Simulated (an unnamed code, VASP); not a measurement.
**SiO2 in VASP and in the unnamed code**

The input INCAR:

```
PREC     = Accurate       # precision mode
ENCUT    = 600            # plane-wave cutoff, eV
EDIFF    = 1E-7           # SCF threshold, eV
ISMEAR   = 0              # smearing method
SIGMA    = 0.05           # smearing width, eV
LREAL    = F              # projectors in reciprocal space
LASPH    = T              # aspherical terms in the spheres
NELM     = 120            # most SCF steps
ALGO     = Normal         # electronic algorithm
ISIF     = 3              # what is computed and relaxed
LWAVE    = F              # write WAVECAR
LCHARG   = F              # write CHGCAR
GGA      = PE             # functional
IBRION   = 2              # ionic algorithm
NSW      = 100            # ionic steps
EDIFFG   = -0.01          # ionic threshold
GGA_COMPAT= F            
NELMIN   = 4
```

Contents of KPOINTS:

```
Automatic mesh
0
Gamma
  6 6 8
```

File POSCAR:

```
SiO2
1.0
    4.0513514146     -0.1297371400      0.1903760202
   -0.1297371400      4.3487942446     -0.3222419291
    0.1209132256     -0.2046650153      2.7362628716
Si O
2 4
Direct
    0.4984351862      0.5025910422      0.5022600668
   -0.0014318277     -0.0062196136      0.0028010284
    0.6954593893      0.6955949720     -0.0030825001
    0.1915335125      0.8050917217      0.5025786805
    0.3077477366      0.3075692616     -0.0035941969
    0.8082560031      0.1953726161      0.4990369213
```

Input for the unnamed code:

```yaml
crystal:
  lattice:
    - [4.0513514146, -0.12973714, 0.1903760202]
    - [-0.12973714, 4.3487942446, -0.3222419291]
    - [0.1209132256, -0.2046650153, 2.7362628716]
  atoms:
    - { symbol: Si, position: [0.4984351862, 0.5025910422, 0.5022600668] }
    - { symbol: Si, position: [-0.0014318277, -0.0062196136, 0.0028010284] }
    - { symbol: O, position: [0.6954593893, 0.695594972, -0.0030825001] }
    - { symbol: O, position: [0.1915335125, 0.8050917217, 0.5025786805] }
    - { symbol: O, position: [0.3077477366, 0.3075692616, -0.0035941969] }
    - { symbol: O, position: [0.8082560031, 0.1953726161, 0.4990369213] }
basis:
  ecutwfc: 420
kpoints:
  mp_grid: { grid: [6, 6, 8] }
hamiltonian:
  xc: pbe
scf:
  occupations: { method: gaussian, width: 0.05 }
output:
  forces: true
  stress: true
  eigenvalues: true
relax:
  adjacent_minimum: "off"
  f_tol: 0.01
  max_steps: 80
  cell: { stress_tol: 0.1 }
```

Change from the starting cell: cell sheared at random, sigma 0.06, atoms nudged by 0.01 Å; relaxed back.

Alike in both runs: task relaxation of cell and atoms; functional PBE; k mesh 6 × 6 × 8; occupations gaussian, width 0.05 eV; no spin polarisation.

|  | VASP | unnamed code |
| --- | --- | --- |
| version | VASP 6.6.1 | unnamed code |
| potentials or method | VASP PAW PBE potentials, release 64 (Si, O) | scalar-relativistic, plane waves, PAW |
| plane-wave cutoff (eV) | 600 | 420 |
| valence electrons in the cell | 32 | 32 |

The unnamed code gave:

| Quantity | Value |
| --- | --- |
| gap on the k mesh at the Fermi level, each at its own relaxed structure (eV) | 5.04 |
| relaxed volume (Å³/atom) | 8.05 |
| relaxed length of the cell vector where the two differ most in proportion (Å) | 4.236 |

**Question.** Estimate VASP's values.

**Answer.** gap on the k mesh at the Fermi level, each at its own relaxed structure (eV): 5.03; relaxed volume (Å³/atom): 8.04; relaxed length of the cell vector where the two differ most in proportion (Å): 4.230.

How long it took:

|  | VASP | unnamed code |
| --- | --- | --- |
| wall time | not given | 176 s |
| run on | 1 core | 1 thread |
| processor | virtual AMD Turin | Arm Neoverse V2 |
| launch command | `mpirun -np 1 vasp_std > vasp.out` | `dft run input.yaml --threads 1 --pin off --max-ram 2560MiB --backend cpu --events-out ev --progress --plain --runs-dir out` |

Each run was timed once on a host shared with other jobs, which can slow it. The unnamed code's time covers its whole relaxation, of 10 steps. The unnamed code was a development build. These times show the scale of the cost.
